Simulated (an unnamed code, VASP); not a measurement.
B3C2: VASP beside the unnamed code

File INCAR:

```
SYSTEM = B3C2
PREC = Accurate ; ENCUT = 600
EDIFF = 1E-7 ; ISMEAR = 0
SIGMA = 0.2 ; LREAL = .FALSE.
LASPH = .TRUE. ; NELM = 120
ALGO = Normal ; ISIF = 3
LWAVE = .FALSE. ; LCHARG = .FALSE.
GGA = PE ; IBRION = 2
NSW = 36 ; EDIFFG = -0.08
GGA_COMPAT = .FALSE. ; NELMIN = 4
```

File KPOINTS:

```
Automatic mesh
0
G
  3 3 3
  0 0 0
```

POSCAR

```
B3C2
1.0
    4.9082847700      0.0000000000      0.0000000000
    0.0000000000      4.9082847700      0.0000000000
    0.0000000000      0.0000000000      4.9082847700
B C
6 4
Direct
    0.3422943600      0.0000000000      0.5000000000
    0.6577056400      0.0000000000      0.5000000000
    0.5000000000      0.3422943600      0.0000000000
    0.5000000000      0.6577056400      0.0000000000
    0.0000000000      0.5000000000      0.3422943600
    0.0000000000      0.5000000000      0.6577056400
    0.0000000000      0.0000000000      0.0000000000
    0.5000000000      0.0000000000      0.0000000000
    0.0000000000      0.5000000000      0.0000000000
    0.0000000000      0.0000000000      0.5000000000
```

Input for the unnamed code:

```yaml
crystal:
  lattice:
    - [4.90828477, 0.0, 0.0]
    - [0.0, 4.90828477, 0.0]
    - [0.0, 0.0, 4.90828477]
  atoms:
    - { symbol: B, position: [0.34229436, 0.0, 0.5] }
    - { symbol: B, position: [0.65770564, 0.0, 0.5] }
    - { symbol: B, position: [0.5, 0.34229436, 0.0] }
    - { symbol: B, position: [0.5, 0.65770564, 0.0] }
    - { symbol: B, position: [0.0, 0.5, 0.34229436] }
    - { symbol: B, position: [0.0, 0.5, 0.65770564] }
    - { symbol: C, position: [0.0, 0.0, 0.0] }
    - { symbol: C, position: [0.5, 0.0, 0.0] }
    - { symbol: C, position: [0.0, 0.5, 0.0] }
    - { symbol: C, position: [0.0, 0.0, 0.5] }
basis:
  ecutwfc: 420
kpoints:
  mp_grid: { grid: [3, 3, 3] }
hamiltonian:
  xc: pbe
scf:
  occupations: { method: gaussian, width: 0.2 }
  lower_state_search: "off"
output:
  forces: true
  stress: true
  eigenvalues: true
relax:
  adjacent_minimum: "off"
  f_tol: 0.08
  max_steps: 16
  cell: { stress_tol: 0.8 }
```

Alike in both runs: task relaxation of cell and atoms; functional PBE; k mesh 3 × 3 × 3; occupations gaussian, width 0.2 eV; no spin polarisation.

|  | VASP | unnamed code |
| --- | --- | --- |
| version | VASP 6.6.1 | unnamed code |
| potentials or method | VASP PAW PBE potentials, release 64 (B, C) | scalar-relativistic, plane waves, PAW |
| plane-wave cutoff (eV) | 600 | 420 |
| valence electrons in the cell | 34 | 34 |

VASP gave:

* gap on the k mesh at the Fermi level, each at its own relaxed structure (eV): none
* relaxed volume (Å³/atom): 8.97
* relaxed length of the cell vector where the two differ most in proportion (Å): 4.477

**Question.** Which values does the unnamed code return?

**Answer.** gap on the k mesh at the Fermi level, each at its own relaxed structure (eV): none; relaxed volume (Å³/atom): 8.98; relaxed length of the cell vector where the two differ most in proportion (Å): 4.478.

A gap of «none» marks a metal or a gap that the smearing closes.

The k mesh is coarse, so the values compare programs but aren't converged. Noted on VASP's run: the volume moved by over 15 %.

Cost of the runs:

- unnamed code: 16 s of wall time on 1 thread of an Intel Xeon at 2.5 GHz (Skylake/Cascade Lake), started by `dft run input.yaml --threads 1 --pin off --max-ram 2560MiB --backend cpu --events-out ev --progress --plain --runs-dir out`.

Each time is that of a single run on a shared host, so it is rough. The unnamed code's time covers its whole relaxation, of 6 steps. The unnamed code was a development build. These times show the scale of the cost.
